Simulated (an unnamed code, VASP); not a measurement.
InGa3AsP: VASP beside the unnamed code

INCAR

```
PREC = Accurate ; ENCUT = 600
EDIFF = 1E-6 ; ISMEAR = 0
SIGMA = 0.1 ; LREAL = False
LASPH = True ; NELM = 80
ALGO = Normal ; ISIF = 3
LWAVE = False ; LCHARG = False
GGA = PE ; IBRION = 2
NSW = 90 ; EDIFFG = -0.04
```

The input KPOINTS:

```
regular mesh
0
Gamma
  3 3 4
```

Contents of POSCAR:

```
InGa3AsP
1.0
    5.8476917900      0.0000000000      0.0000000000
   -2.9238459000      5.0642496500      0.0000000000
    0.0000000000      0.0000000000      4.2994905000
In Ga P As
1 3 1 1
Direct
    0.6666666700      0.3333333300      0.0000000000
    0.6650506700      0.8325253300      0.5000000000
    0.1674746700      0.8325253300      0.5000000000
    0.1674746700      0.3349493300      0.5000000000
    0.0000000000      0.0000000000      0.0000000000
    0.3333333300      0.6666666700      0.0000000000
```

Input for the unnamed code:

```yaml
crystal:
  lattice:
    - [5.84769179, 0.0, 0.0]
    - [-2.9238459, 5.06424965, 0.0]
    - [0.0, 0.0, 4.2994905]
  atoms:
    - { symbol: In, position: [0.66666667, 0.33333333, 0.0] }
    - { symbol: Ga, position: [0.66505067, 0.83252533, 0.5] }
    - { symbol: Ga, position: [0.16747467, 0.83252533, 0.5] }
    - { symbol: Ga, position: [0.16747467, 0.33494933, 0.5] }
    - { symbol: P, position: [0.0, 0.0, 0.0] }
    - { symbol: As, position: [0.33333333, 0.66666667, 0.0] }
basis:
  ecutwfc: 420
kpoints:
  mp_grid: { grid: [3, 3, 4] }
hamiltonian:
  xc: pbe
scf:
  occupations: { method: gaussian, width: 0.1 }
  lower_state_search: "off"
output:
  forces: true
  stress: true
  eigenvalues: true
relax:
  adjacent_minimum: "off"
  f_tol: 0.04
  max_steps: 70
  cell: { stress_tol: 0.4 }
```

Change from the starting cell: species swapped into the LaAlCuNi3 type (P-6m2, No. 187).

Alike in both runs: task relaxation of cell and atoms; functional PBE; k mesh 3 × 3 × 4; occupations gaussian, width 0.1 eV; no spin polarisation.

```csv
,VASP,unnamed code
version,VASP 6.6.1,unnamed code
potentials or method,"VASP PAW PBE potentials, release 64 (In_d, Ga_d, P, As)","scalar-relativistic, plane waves, PAW"
plane-wave cutoff (eV),600,420
valence electrons in the cell,62,72
```

```tsv
	VASP	unnamed code	unnamed code less VASP
gap on the k mesh at the Fermi level, each at its own relaxed structure (eV)	none	none	-
relaxed volume (Å³/atom)	21.96	21.93	-0.026
relaxed length of the cell vector where the two differ most in proportion (Å)	6.258	6.253	-0.0054
```

A gap of «none» marks a metal or a gap that the smearing closes. VASP's potentials hold 62 valence electrons a cell and the unnamed code's 72, so a difference there can come from the potentials and not from the codes.

The k mesh is coarse, so the values compare programs but aren't converged.

How long it took:

- unnamed code: 76 s of wall time on 1 thread of an Intel Xeon at 2.5 GHz (Skylake/Cascade Lake), started by `dft run input.yaml --threads 1 --pin off --max-ram 2560MiB --backend cpu --events-out ev --progress --plain --runs-dir out`.

Each time is that of a single run on a shared host, so it is rough. The unnamed code's time covers its whole relaxation, of 6 steps. The unnamed code was a development build.
